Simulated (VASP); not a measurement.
B8N7 (a cell with a defect), 15 atoms in the cell. The cell holds a defect, 15 atoms: a = 4.877 Å, b = 4.877 Å, c = 5.045 Å, α = 104.99°, β = 104.99°, γ = 117.71°.  This cell differs from its parent crystal: atoms taken out, atom 10 moved -0.125 of the way to it and -0.700 Å across, host rigid.

| Property | Result |
| --- | --- |
| Program | VASP 6.6.1 |
| Task | single point |
| Functional | LDA |
| Potentials or basis | VASP PAW LDA potentials, release 64 (B, N) |
| Cutoff | 520 eV |
| k mesh | 6 × 6 × 6 |
| Occupations | gaussian, width 0.05 eV |
| Spin | no spin polarisation |
| Dipole correction | no |
| Charge | 3 |
| Further INCAR settings | LREAL = Auto; ALGO = Normal; EDIFF = 1e-06; NBANDS = 42; NELECT = 56.0 |

Potentials or basis: VASP PAW LDA potentials, release 64 (B, N).

Launch:

```console
$ cat potpaw_LDA.64/B/POTCAR potpaw_LDA.64/N/POTCAR > POTCAR
$ mpirun -np 1 vasp_std > vasp.out
```

Hardware: 1 thread of AMD EPYC 9R45 96-Core Processor (Zen 5), on a shared host.

Problem. How long does it take, and how much memory?

Solution. It took 6.5 min on 1 thread of AMD EPYC 9R45 96-Core Processor (Zen 5), with other jobs on the host, peak memory 0.33 GiB. Counts: scf iterations 15, k points 112.
